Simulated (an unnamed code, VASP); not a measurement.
**NaHgF3 in VASP and in the unnamed code**

```
Na Hg F
1.0
     4.56142    0.00000    0.00000
     0.00000    4.56142    0.00000
     0.00000    0.00000    4.56142
Na Hg F
1 1 3
Direct
  0.00000 0.00000 0.00000
  0.50000 0.50000 0.50000
  0.00000 0.50000 0.50000
  0.50000 0.00000 0.50000
  0.50000 0.50000 0.00000
```

Alike in both runs: task relaxation of cell and atoms; functional PBE; k mesh 8 × 8 × 8; no spin polarisation.

|  | VASP | unnamed code |
| --- | --- | --- |
| version | VASP 6.6.1 | unnamed code |
| potentials or method | VASP PAW PBE potentials, release 64 (Na_pv, Hg, F) | scalar-relativistic, plane waves, PAW |
| plane-wave cutoff (eV) | 600 | 420 |
| occupations | gaussian, width 0.01 eV | fixed |
| valence electrons in the cell | 40 | 50 |

|  | VASP | unnamed code | unnamed code less VASP |
| --- | --- | --- | --- |
| gap on the k mesh at the Fermi level, each at its own relaxed structure (eV) | 0.38 | 0.40 | +0.020 |
| relaxed volume (Å³/atom) | 19.05 | 18.98 | -0.077 |
| relaxed length of the cell vector where the two differ most in proportion (Å) | 4.567 | 4.561 | -0.0062 |

VASP's potentials hold 40 valence electrons a cell and the unnamed code's 50, so a difference there can come from the potentials and not from the codes.

Spin-orbit coupling is off throughout.
